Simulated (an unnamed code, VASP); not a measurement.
# BiTe in VASP and in the unnamed code

Contents of POSCAR:

```
BiTe
1.0
    3.8513676717      0.0000000000      0.0000000000
    0.0000000000      3.8513676717      0.0000000000
    0.0000000000      0.0000000000      3.8513676717
Bi Te
1 1
Direct
    0.0000000000      0.0000000000      0.0000000000
    0.5000000000      0.5000000000      0.5000000000
```

INCAR.step1

```
PREC = Accurate ; ENCUT = 520
ISMEAR = 0 ; SIGMA = 0.05
LREAL = False ; LASPH = True
NELM = 60 ; NBANDS = 18
GGA = PE ; ALGO = Normal
EDIFF = 1E-4 ; LWAVE = True
LCHARG = False
```

The input INCAR.step2:

```
PREC = Accurate ; ENCUT = 520
EDIFF = 1E-6 ; ISMEAR = 0
SIGMA = 0.05 ; LREAL = False
LASPH = True ; NELM = 60
ALGO = Normal ; ISIF = 2
LWAVE = False ; LCHARG = False
METAGGA = R2SCAN ; LMIXTAU = True
NBANDS = 18 ; ISTART = 1
```

File KPOINTS:

```
regular mesh
0
Gamma
  10 10 10
```

Input for the unnamed code:

```yaml
crystal:
  lattice:
    - [3.8513676717, 0.0, 0.0]
    - [0.0, 3.8513676717, 0.0]
    - [0.0, 0.0, 3.8513676717]
  atoms:
    - { symbol: Bi, position: [0.0, 0.0, 0.0] }
    - { symbol: Te, position: [0.5, 0.5, 0.5] }
basis:
  ecutwfc: 500
  ecutrho_ratio: 4
kpoints:
  mp_grid: { grid: [10, 10, 10] }
hamiltonian:
  xc: r2scan
scf:
  occupations: { method: gaussian, width: 0.05 }
output:
  forces: true
  stress: true
  eigenvalues: true
```

Alike in both runs: task single point; functional r2SCAN; k mesh 10 × 10 × 10; occupations gaussian, width 0.05 eV; no spin polarisation.

|  | VASP | unnamed code |
| --- | --- | --- |
| version | VASP 6.6.1 | unnamed code |
| potentials or method | VASP PAW PBE potentials, release 64 (Bi_d, Te) | scalar-relativistic, plane waves, PAW |
| plane-wave cutoff (eV) | 520 | 500 |
| valence electrons in the cell | 21 | 31 |

|  | VASP | unnamed code | unnamed code less VASP |
| --- | --- | --- | --- |
| gap on the k mesh at the Fermi level (eV) | none | none | - |
| pressure (GPa) | 2.7 | 2.7 | 0.00 |

VASP's potentials were made for PBE, not for r2SCAN. A gap of «none» marks a metal or a gap that the smearing closes. VASP's potentials hold 21 valence electrons a cell and the unnamed code's 31, so a difference there can come from the potentials and not from the codes.

Neither program's run includes spin-orbit coupling.

How long it took:

|  | VASP | unnamed code |
| --- | --- | --- |
| wall time | not given | 3.8 s |
| run on | 1 core | 2 threads |
| processor | AMD EPYC 7R13 (Zen 3) | Arm Neoverse V2 |
| launch command | `mpirun -np 1 vasp_std > vasp.out` | `dft run input.yaml --threads 2 --pin off --max-ram 2662MiB --backend cpu --events-out ev --progress --plain --runs-dir out` |

Each run was timed once on a shared host, so it is rough. A time includes anything else that the run computed. The unnamed code was a development build.
